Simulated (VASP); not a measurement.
Here is a VASP 6.6.1 calculation.

File POSCAR:

```
HgTe
1.0
    0.0000000000      3.2145000000      3.2145000000
    3.2145000000      0.0000000000      3.2145000000
    3.2145000000      3.2145000000      0.0000000000
Hg Te
1 1
Direct
    0.0000000000      0.0000000000      0.0000000000
    0.7500000000      0.7500000000      0.7500000000
```

The input INCAR.step1:

```
PREC = Accurate
ENCUT = 500
EDIFF = 1E-5
ISMEAR = -1
SIGMA = 0.05
LREAL = False
LASPH = True
NELM = 120
ALGO = Normal
LWAVE = True
LCHARG = False
GGA = PE
NBANDS = 16
GGA_COMPAT = False
IBRION = 2
ISIF = 3
EDIFFG = -0.005
NELMIN = 4
NSW = 100
KPAR = 8
```

File INCAR.step2:

```
PREC = Accurate
ENCUT = 500
EDIFF = 1E-7
ISMEAR = -1
SIGMA = 0.05
LREAL = False
LASPH = True
NELM = 120
ALGO = Normal
ISIF = 3
LWAVE = False
LCHARG = False
GGA = PE
LHFCALC = True
AEXX = 0.25
HFSCREEN = 0.3
PRECFOCK = Normal
IBRION = 2
NSW = 60
EDIFFG = -0.01
ISTART = 1
GGA_COMPAT = False
NELMIN = 4
KPAR = 8
```

KPOINTS

```
regular mesh
0
Gamma
  4 4 4
```

Potentials or basis: VASP PAW PBE potentials, release 64 (Hg, Te).

Launch:

```bash
$ cat potpaw_PBE.64/Hg/POTCAR potpaw_PBE.64/Te/POTCAR > POTCAR
$ cp INCAR.step1 INCAR
$ mpirun -np 8 vasp_std > vasp.out
$ cp INCAR.step2 INCAR
$ mpirun -np 8 vasp_std > vasp.out
```

(1) What does it give for the band gap on the k mesh?

(2) Predict the space group after relaxing (to 0.1 Å).

(3) Estimate the relaxed volume.

Answers

(1) zero (filled and empty bands touch).

(2) F-43m (No. 216).

(3) 35.86 Å³/atom.

Caveat: the k points lie up to 0.41 Å⁻¹ apart in the final cell; the PAW data sets were made with another functional, which shifts forces and pressure a little; spin-orbit coupling is left out, which moves the levels of the heavy elements.

The VASP run behind this (2 atoms in its input) needed 11 min (wall time) on 8 MPI ranks of Intel Xeon Platinum 8375C (Ice Lake). The host was shared, so the time is rough.
